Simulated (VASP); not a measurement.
Runs of VASP 6.6.1 on BN. The structure is that of space group P6_3/mmc (No. 194), or close to it. The cells are those of the table. 

| cell | gap on the mesh (eV) | pressure (GPa) |
| --- | --- | --- |
| a = 2.434, b = 2.434, c = 6.465 Å, angles 90.0, 90.0, 120.0°, 4 atoms | 4.15 | 19.1 |
| a = 2.579, b = 2.579, c = 6.850 Å, angles 90.0, 90.0, 120.0°, 4 atoms | (a) | -22.1 |
| a = 2.539, b = 2.539, c = 6.745 Å, angles 90.0, 90.0, 120.0°, 4 atoms | 4.03 | -13.5 |
| a = 2.412, b = 2.412, c = 6.407 Å, angles 90.0, 90.0, 120.0°, 4 atoms | (b) | 28.1 |
| a = 2.477, b = 2.477, c = 6.580 Å, angles 90.0, 90.0, 120.0°, 4 atoms | (c) | 3.8 |

Alike in all rows: task single point; level LDA; potentials or basis VASP PAW LDA potentials, release 64 (B, N); no spin polarisation; k mesh 12 × 12 × 4; cutoff (eV) 600; smearing gaussian 0.01 eV.

Estimate the missing entries.

(a) 3.98; (b) 4.17; (c) 4.11.

Caveats: the stress differs along the axes, from -0 to 29 GPa (at least some runs); the stress differs along the axes, from -32 to -1 GPa (at least some runs); the stress differs along the axes, from -20 to -1 GPa (at least some runs); the stress differs along the axes, from 0 to 42 GPa (at least some runs); the stress differs along the axes, from -1 to 6 GPa (at least some runs).

A k mesh can miss the band edges.

Timing: 5 timed runs behind this (LDA single point; inputs of 4 atoms) needed 18 to 41 s of wall time each (median 31 s), on one MPI rank of Intel Xeon (Emerald Rapids) or Intel Xeon 8481C. Launch command: `mpirun -np 1 vasp_std > vasp.out`. The hosts were shared with other jobs.
